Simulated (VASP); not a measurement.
Hf3B, 8 atoms in the cell. The structure is hexagonal, space group P6_3/mmc (No. 194). Conventional cell: a = 5.872 Å, b = 5.872 Å, c = 4.722 Å, α = 90.00°, β = 90.00°, γ = 120.00°. Within 3.7 Å of Hf (site symmetry mm2) lie 8 Hf at 2.82 to 3.06 Å and 4 B at 2.87 to 2.94 Å. Within 3.8 Å of B (site symmetry -6m2) lie 12 Hf at 2.87 to 2.94 Å. 

* Program: VASP 6.6.1
* Task: single point
* Functional: PBE
* Potentials or basis: VASP PAW PBE potentials, release 64 (Hf_pv, B)
* Cutoff: 520 eV
* k mesh: 6 × 6 × 4
* Occupations: gaussian, width 0.1 eV
* Spin: no spin polarisation
* Dipole correction: no
* Further INCAR settings: ALGO = Fast; EDIFF = 1e-06; NBANDS = 43

Potentials or basis: VASP PAW PBE potentials, release 64 (Hf_pv, B).

Command:

```sh
$ cat potpaw_PBE.64/Hf_pv/POTCAR potpaw_PBE.64/B/POTCAR > POTCAR
$ mpirun -np 1 vasp_std > vasp.out
```

Hardware: 1 thread of Intel(R) Xeon(R) Platinum 8488C (Sapphire Rapids), with other jobs on the host.

**Question.** How long does it take, and how much memory?

**Answer.** Wall time 2.1 min on 1 thread of Intel(R) Xeon(R) Platinum 8488C (Sapphire Rapids), with other jobs on the host, peak memory 0.33 GiB. Counts: scf iterations 15, k points 21.
